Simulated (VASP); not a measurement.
Here is a VASP 6.6.1 calculation.

Contents of INCAR:

```
  PREC = Accurate
  ENCUT = 1340
  EDIFF = 1E-6
  ISMEAR = 0
  SIGMA = 0.05
  LREAL = False
  LASPH = True
  NELM = 120
  ALGO = Normal
  ISIF = 2
  LWAVE = False
  LCHARG = False
  NBANDS = 25
  GGA_COMPAT = False
```

Contents of KPOINTS:

```
Automatic mesh
0
Gamma
  6 6 8
```

File POSCAR:

```
SiO2
1.0
    4.1053000000      0.0000000000      0.0000000000
    0.0000000000      4.1053000000      0.0000000000
    0.0000000000      0.0000000000      2.7891000000
Si O
2 4
Direct
    0.5000000000      0.5000000000      0.5000000000
    0.0000000000      0.0000000000      0.0000000000
    0.6944252994      0.6944252994      0.0000000000
    0.1944252994      0.8055747006      0.5000000000
    0.3055747006      0.3055747006      0.0000000000
    0.8055747006      0.1944252994      0.5000000000
```

Potentials or basis: VASP PAW LDA potentials, release 64 (Si, O_h).

The run is started by

```sh
$ cat potpaw_LDA.64/Si/POTCAR potpaw_LDA.64/O_h/POTCAR > POTCAR
$ mpirun -np 1 vasp_std > vasp.out
```

**Question.** What does it give for the largest force?

**Answer.** 0.218 eV/Å.

**Question.** Estimate the pressure.

**Answer.** -8.6 GPa.

**Question.** Estimate the band gap on the k mesh.

**Answer.** 5.19 eV.

Stress tensor (GPa, compression positive):
```
  0.16   0.00   0.00
  0.00   0.16   0.00
  0.00   0.00 -25.99
```

Caveat: the stress differs along the axes, from -26 to 0 GPa. A k mesh can miss the band edges.

Cost: the LDA single point behind this (6 atoms in its input) took 5.7 min on one MPI rank of AMD EPYC 7R43 (Zen 3). The host was shared with other jobs, which can slow a run.
